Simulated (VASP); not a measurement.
# Na3AlO3 (Pm-3m) in VASP: notebook

Na3AlO3 is run at these levels: PBE; tasks: relaxation of cell and atoms.

Program: VASP 6.6.1. These are calculated values, not measurements. Logs are shortened: lines on timing, memory, paths and dates and some standing lists are left out, and cuts for length are marked.

### 1 The cell of the first run

Symmetry: Pm-3m, No. 221, cubic system. Conventional cell: a = 4.386 Å, b = 4.386 Å, c = 4.386 Å, α = 90.00°, β = 90.00°, γ = 90.00°. Within 2.9 Å of Na (site symmetry 4/mmm) lie 4 O at 2.19 Å. Within 2.9 Å of Al (site symmetry m-3m) lie 6 O at 2.19 Å. Within 2.9 Å of O (site symmetry 4/mmm) lie 4 Na at 2.19 Å and 2 Al at 2.19 Å.

The cell was generated, and may not be a known phase.

### 2 Relaxation of cell and atoms, PBE

File INCAR:

```
  PREC = Accurate
  ENCUT = 600
  EDIFF = 1E-7
  ISMEAR = 0
  SIGMA = 0.15
  LREAL = False
  LASPH = True
  NELM = 120
  ALGO = Normal
  ISIF = 3
  LWAVE = False
  LCHARG = False
  GGA = PE
  IBRION = 2
  NSW = 36
  EDIFFG = -0.08
  GGA_COMPAT = False
  NELMIN = 4
```

File KPOINTS:

```
regular mesh
0
Gamma
  3 3 3
```

File POSCAR:

```
Na3AlO3
1.0
    4.3860822000      0.0000000000      0.0000000000
    0.0000000000      4.3860822000      0.0000000000
    0.0000000000      0.0000000000      4.3860822000
Na Al O
3 1 3
Direct
    0.0000000000      0.5000000000      0.0000000000
    0.0000000000      0.0000000000      0.5000000000
    0.5000000000      0.0000000000      0.0000000000
    0.5000000000      0.5000000000      0.5000000000
    0.5000000000      0.0000000000      0.5000000000
    0.5000000000      0.5000000000      0.0000000000
    0.0000000000      0.5000000000      0.5000000000
```

Potentials or basis: VASP PAW PBE potentials, release 64 (Na_pv, Al, O).

Started as:

```sh
> cat potpaw_PBE.64/Na_pv/POTCAR potpaw_PBE.64/Al/POTCAR potpaw_PBE.64/O/POTCAR > POTCAR
> mpirun -np 1 vasp_std > vasp.out
```

OUTCAR:

```text
PREC = Accurate
   ENCUT = 600
   EDIFF = 1E-7
   ISMEAR = 0
   LREAL = False
   LASPH = True
   NELM = 120
   ISIF = 3
   GGA = PE
   IBRION = 2
   NSW = 36
   EDIFFG = -0.08
   NELMIN = 4

 ion  position               nearest neighbor table
   1  0.000  0.500  0.000-   6 2.19   7 2.19   7 2.19   6 2.19
   2  0.000  0.000  0.500-   5 2.19   7 2.19   7 2.19   5 2.19
   3  0.500  0.000  0.000-   5 2.19   6 2.19   5 2.19   6 2.19
   4  0.500  0.500  0.500-   5 2.19   6 2.19   7 2.19   6 2.19   5 2.19   7 2.19
   5  0.500  0.000  0.500-   2 2.19   3 2.19   4 2.19   3 2.19   4 2.19   2 2.19
   6  0.500  0.500  0.000-   1 2.19   3 2.19   4 2.19   4 2.19   3 2.19   1 2.19
   7  0.000  0.500  0.500-   1 2.19   2 2.19   4 2.19   1 2.19   2 2.19   4 2.19

  LATTYP: Found a simple cubic cell.
 ALAT       =     4.3860822000

  Lattice vectors:

 A1 = (   4.3860822000,   0.0000000000,   0.0000000000)
 A2 = (   0.0000000000,   4.3860822000,   0.0000000000)
 A3 = (   0.0000000000,   0.0000000000,   4.3860822000)

Analysis of symmetry for initial positions (statically):
=====================================================================
 Subroutine PRICEL returns:
 Original cell was already a primitive cell.

 Routine SETGRP: Setting up the symmetry group for a
 simple cubic supercell.

 Subroutine GETGRP returns: Found 48 space group operations
 (whereof 48 operations were pure point group operations)
 out of a pool of 48 trial point group operations.

The static configuration has the point symmetry O_h .

Analysis of symmetry for dynamics (positions and initial velocities):
=====================================================================
 Subroutine PRICEL returns:
 Original cell was already a primitive cell.

 Routine SETGRP: Setting up the symmetry group for a
 simple cubic supercell.

 Subroutine GETGRP returns: Found 48 space group operations
 (whereof 48 operations were pure point group operations)
 out of a pool of 48 trial point group operations.

The dynamic configuration has the point symmetry O_h .

 Subroutine INISYM returns: Found 48 space group operations
 (whereof 48 operations are pure point group operations),
 and found     1 'primitive' translations

----------------------------------------------------------------------------------------

                                     Primitive cell

  volume of cell :      84.3782

  direct lattice vectors                    reciprocal lattice vectors
     4.386082200  0.000000000  0.000000000     0.227993903  0.000000000  0.000000000
     0.000000000  4.386082200  0.000000000     0.000000000  0.227993903  0.000000000
     0.000000000  0.000000000  4.386082200     0.000000000  0.000000000  0.227993903

  length of vectors
     4.386082200  4.386082200  4.386082200     0.227993903  0.227993903  0.227993903

  position of ions in fractional coordinates (direct lattice)
     0.000000000  0.500000000  0.000000000
     0.000000000  0.000000000  0.500000000
     0.500000000  0.000000000  0.000000000
     0.500000000  0.500000000  0.500000000
     0.500000000  0.000000000  0.500000000
     0.500000000  0.500000000  0.000000000
     0.000000000  0.500000000  0.500000000

  ion indices of the primitive-cell ions
   primitive index   ion index
                 1           1
                 2           2
                 3           3
                 4           4
                 5           5
                 6           6
                 7           7

----------------------------------------------------------------------------------------

[... 61 lines left out ...]
   EMIN   =  10.00;   EMAX   =-10.00  energy-range for DOS
   EFERMI =   0.00;   METHOD = LEGACY
   ISMEAR =     0;   SIGMA  =   0.15  broadening in eV -4-tet -1-fermi 0-gaus
   EFERMI_NEDOS =   21; number of points for ismear=-14 and -15
   IALGO  =     38    algorithm
   IMIX   =      4    mixing-type and parameters
     AMIX     =   0.40;   BMIX     =  1.00
     AMIX_MAG =   1.60;   BMIX_MAG =  1.00
  volume/ion in A,a.u.               =      12.05        81.34
  Fermi-wavevector in a.u.,A,eV,Ry     =   1.297422  2.451772 22.902729  1.683303
  Thomas-Fermi vector in A             =   2.428815
   LORBIT       =      0    0 simple, 1 ext, 2 COOP (PROOUT), +10 PAW based schemes
   GGA     = PE    functional components
   LHFCALC =     F    Hartree Fock is set to
   AEXX    =    0.0000 exact exchange contribution
   IVDW    =     0    specifies the selected vdW correction
   LEPSILON=     F    determine dielectric tensor
   LRPA    =     F    only Hartree local field effects (RPA)
 conjugate gradient relaxation of ions
 non-spin polarized calculation
 Gauss-broadening in eV      SIGMA  =   0.15
  energy-cutoff  :      600.00
  volume of cell :       84.38
 maximum number of plane-waves:      2830
 NGX is ok and might be reduce to    36
   NGX = 17   NGY = 17   NGZ = 17

--------------------------------------- Ionic step        1  -------------------------------------------

 number of electron      42.0000020 magnetization

 Free energy of the ion-electron system (eV)
  ---------------------------------------------------
  ext. energy  EPLUGINS =         0.00000000
  ---------------------------------------------------
  free energy    TOTEN  =       -33.72411416 eV

  energy without entropy =      -33.72411416  energy(sigma->0) =      -33.72411416

------------------------ aborting loop because EDIFF is reached ----------------------------------------

  FORCE on cell =-STRESS in cart. coord.  units (eV):
  Direction    XX          YY          ZZ          XY          YZ          ZX
  --------------------------------------------------------------------------------------
  -------------------------------------------------------------------------------------
  Total       -1.3873984     -1.3873984     -1.3873984     -0.0000000      0.0000000     -0.0000000
  in kB      -26.3439852    -26.3439852    -26.3439852     -0.0000000      0.0000000     -0.0000000
  external PRESSURE =     -26.3439852 kB  Pullay stress =       0.0000000 kB

 VOLUME and BASIS-vectors are now :
 -----------------------------------------------------------------------------
  energy-cutoff  :      600.00
  volume of cell :       84.38
      direct lattice vectors                 reciprocal lattice vectors
     4.386082200  0.000000000  0.000000000     0.227993903  0.000000000  0.000000000
     0.000000000  4.386082200  0.000000000     0.000000000  0.227993903  0.000000000
     0.000000000  0.000000000  4.386082200     0.000000000  0.000000000  0.227993903

 POSITION                                       TOTAL-FORCE (eV/Angst)
 -----------------------------------------------------------------------------------
      0.00000      2.19304      0.00000         0.000000      0.000000      0.000000
      0.00000      0.00000      2.19304         0.000000      0.000000      0.000000
      2.19304      0.00000      0.00000         0.000000      0.000000      0.000000
      2.19304      2.19304      2.19304         0.000000      0.000000      0.000000
      2.19304      0.00000      2.19304         0.000000      0.000000      0.000000
      2.19304      2.19304      0.00000         0.000000      0.000000      0.000000
      0.00000      2.19304      2.19304         0.000000      0.000000      0.000000
 -----------------------------------------------------------------------------------
    total drift:                                0.000000     -0.000000     -0.000000

  FREE ENERGIE OF THE ION-ELECTRON SYSTEM (eV)
  ---------------------------------------------------
  free  energy   TOTEN  =       -33.7241141615 eV

  energy  without entropy=      -33.7241141615  energy(sigma->0) =      -33.72411416

--------------------------------------- Ionic step        2  -------------------------------------------

 number of electron      42.0000010 magnetization

 Free energy of the ion-electron system (eV)
  ---------------------------------------------------
  ext. energy  EPLUGINS =         0.00000000
  ---------------------------------------------------
  free energy    TOTEN  =       -33.74490699 eV

  energy without entropy =      -33.74490699  energy(sigma->0) =      -33.74490699

 E-fermi :   2.9877     XC(G=0):  -9.8445

 val. band max:        2.2666508972   @ k =   0.3333   0.3333   0.3333
 cond. band min:       4.0259212433   @ k =   0.0000   0.0000   0.0000
 fundamental gap:      1.7592703461
 Fermi energy:         2.9876552844

 k-point     1 :       0.0000    0.0000    0.0000
  band No.  band energies     occupation
      1     -18.9727      2.00000
      2     -18.9727      2.00000
      3     -18.9727      2.00000
      4     -18.6790      2.00000
      5     -18.6790      2.00000
      6     -18.6790      2.00000
[... 101 lines left out ...]
     24      10.3169      0.00000
     25      10.3169      0.00000

------------------------ aborting loop because EDIFF is reached ----------------------------------------

  FORCE on cell =-STRESS in cart. coord.  units (eV):
  Direction    XX          YY          ZZ          XY          YZ          ZX
  --------------------------------------------------------------------------------------
  -------------------------------------------------------------------------------------
  Total       -0.0387875     -0.0387875     -0.0387875     -0.0000000     -0.0000000      0.0000000
  in kB       -0.7580358     -0.7580358     -0.7580358     -0.0000000     -0.0000000      0.0000000
  external PRESSURE =      -0.7580358 kB  Pullay stress =       0.0000000 kB

 VOLUME and BASIS-vectors are now :
 -----------------------------------------------------------------------------
  energy-cutoff  :      600.00
  volume of cell :       81.98
      direct lattice vectors                 reciprocal lattice vectors
     4.344143872 -0.000000000 -0.000000000     0.230194954  0.000000000 -0.000000000
    -0.000000000  4.344143872 -0.000000000     0.000000000  0.230194954 -0.000000000
     0.000000000  0.000000000  4.344143872     0.000000000  0.000000000  0.230194954

 POSITION                                       TOTAL-FORCE (eV/Angst)
 -----------------------------------------------------------------------------------
     -0.00000      2.17207     -0.00000        -0.000000     -0.000000      0.000000
      0.00000      0.00000      2.17207         0.000000      0.000000      0.000000
      2.17207     -0.00000     -0.00000         0.000000     -0.000000      0.000000
      2.17207      2.17207      2.17207         0.000000     -0.000000      0.000000
      2.17207      0.00000      2.17207        -0.000000      0.000000      0.000000
      2.17207      2.17207     -0.00000        -0.000000     -0.000000      0.000000
     -0.00000      2.17207      2.17207         0.000000      0.000000      0.000000
 -----------------------------------------------------------------------------------
    total drift:                                0.000000     -0.000000     -0.000000

  FREE ENERGIE OF THE ION-ELECTRON SYSTEM (eV)
  ---------------------------------------------------
  free  energy   TOTEN  =       -33.7449069860 eV

  energy  without entropy=      -33.7449069860  energy(sigma->0) =      -33.74490699

 reached required accuracy - stopping structural energy minimisation
```

Run time: 50 s. Hardware: 1 thread of Intel Xeon (Emerald Rapids), shared host; peak memory 0.2 GiB.

Results:

```yaml
Free_energy: -33.7449 eV
Relaxed_volume: 11.71 Å³/atom
Relaxed_cell: a = 4.344 Å, b = 4.344 Å, c = 4.344 Å, α = 90.00°, β = 90.00°, γ = 90.00°
Space_group_after_relaxing_to_0.1_Å: Pm-3m (No. 221)
Energy_gained_by_relaxing: 3.0 meV/atom
Ionic_steps: 2
Pressure_after_relaxing: -0.1 GPa
Band_gap_on_the_k_mesh: 1.76 eV (least direct gap 1.89 eV)
```

The path:
| step | energy change (eV) | largest force (eV/Å) | pressure (GPa) | volume (Å³) |
| --- | --- | --- | --- | --- |
| 1 | 0.0000 | 0.0000 | -2.63 | 84.38 |
| 2 | -0.0208 | 0.0000 | -0.08 | 81.98 |

Final structure:
```xyz
7
Lattice="4.3441 0.0000 0.0000 0.0000 4.3441 0.0000 0.0000 0.0000 4.3441" Properties=species:S:1:pos:R:3 pbc="T T T"
Na    0.0000    2.1721    0.0000
Na    0.0000    0.0000    2.1721
Na    2.1721    0.0000    0.0000
Al    2.1721    2.1721    2.1721
O     2.1721    0.0000    2.1721
O     2.1721    2.1721    0.0000
O     0.0000    2.1721    2.1721
```

Caveat: the k points lie up to 0.48 Å⁻¹ apart in the final cell; an odd mesh through Γ misses points on the zone boundary, where band edges can lie.

### 3 Relaxation of cell and atoms, PBE

This run uses another cell than the first one, of 15.62 Å³/atom.

File INCAR:

```
  PREC = Accurate
  ENCUT = 600
  EDIFF = 1E-7
  ISMEAR = 0
  SIGMA = 0.15
  LREAL = F
  LASPH = T
  NELM = 120
  ALGO = Normal
  ISIF = 3
  LWAVE = F
  LCHARG = F
  GGA = PE
  IBRION = 2
  NSW = 36
  EDIFFG = -0.08
  GGA_COMPAT = F
  NELMIN = 4
```

File KPOINTS:

```
Automatic mesh
0
Gamma
  3 3 3
```

File POSCAR:

```
Na3AlO3
1.0
    4.7817725400      0.0000000000      0.0000000000
    0.0000000000      4.7817725400      0.0000000000
    0.0000000000      0.0000000000      4.7817725400
Na Al O
3 1 3
Direct
    0.0000000000      0.5000000000      0.5000000000
    0.5000000000      0.0000000000      0.5000000000
    0.5000000000      0.5000000000      0.0000000000
    0.0000000000      0.0000000000      0.0000000000
    0.5000000000      0.0000000000      0.0000000000
    0.0000000000      0.5000000000      0.0000000000
    0.0000000000      0.0000000000      0.5000000000
```

Potentials or basis: VASP PAW PBE potentials, release 64 (Na_pv, Al, O).

Started as:

```sh
> cat potpaw_PBE.64/Na_pv/POTCAR potpaw_PBE.64/Al/POTCAR potpaw_PBE.64/O/POTCAR > POTCAR
> mpirun -np 1 vasp_std > vasp.out
```

Wall time 70 s (1 thread of Intel Xeon 8481C, shared host); peak memory 0.24 GiB.

Results (log left out):

```yaml
Free_energy: -33.7833 eV
Relaxed_volume: 11.68 Å³/atom
Relaxed_cell: a = 4.341 Å, b = 4.341 Å, c = 4.341 Å, α = 90.00°, β = 90.00°, γ = 90.00°
Space_group_after_relaxing_to_0.1_Å: Pm-3m (No. 221)
Energy_gained_by_relaxing: 229.0 meV/atom
Ionic_steps: 4
Pressure_after_relaxing: 0.2 GPa
Band_gap_on_the_k_mesh: 1.78 eV (least direct gap 1.90 eV)
```

The path:
```csv
step,energy change (eV),largest force (eV/Å),pressure (GPa),volume (Å³)
1,0.0000,0.0000,-13.93,109.34
2,-1.4356,0.0000,-6.79,89.22
3,-1.5992,0.0000,-1.18,82.95
4,-1.6029,0.0000,0.19,81.78
```

Final structure:
```
Na Al O
1.0
     4.34062    0.00000    0.00000
     0.00000    4.34062    0.00000
     0.00000    0.00000    4.34062
Na Al O
3 1 3
Cartesian
  0.0000 2.1703 2.1703
  2.1703 0.0000 2.1703
  2.1703 2.1703 0.0000
  0.0000 0.0000 0.0000
  2.1703 0.0000 0.0000
  0.0000 2.1703 0.0000
  0.0000 0.0000 2.1703
```

Levels at points of the mesh, in eV from the valence-band top:
```csv
k point,band 17,band 18,band 19,band 20,band 21,band 22,band 23,band 24,band 25
"(0.00, 0.00, 0.00)",-0.23,-0.23,-0.13,-0.13,-0.13,1.78,3.88,9.77,9.77
```

Caveat: the k points lie up to 0.48 Å⁻¹ apart in the final cell; the volume moved by over 15 % at a fixed basis, so the end points are rough; an odd mesh through Γ misses points on the zone boundary, where band edges can lie.
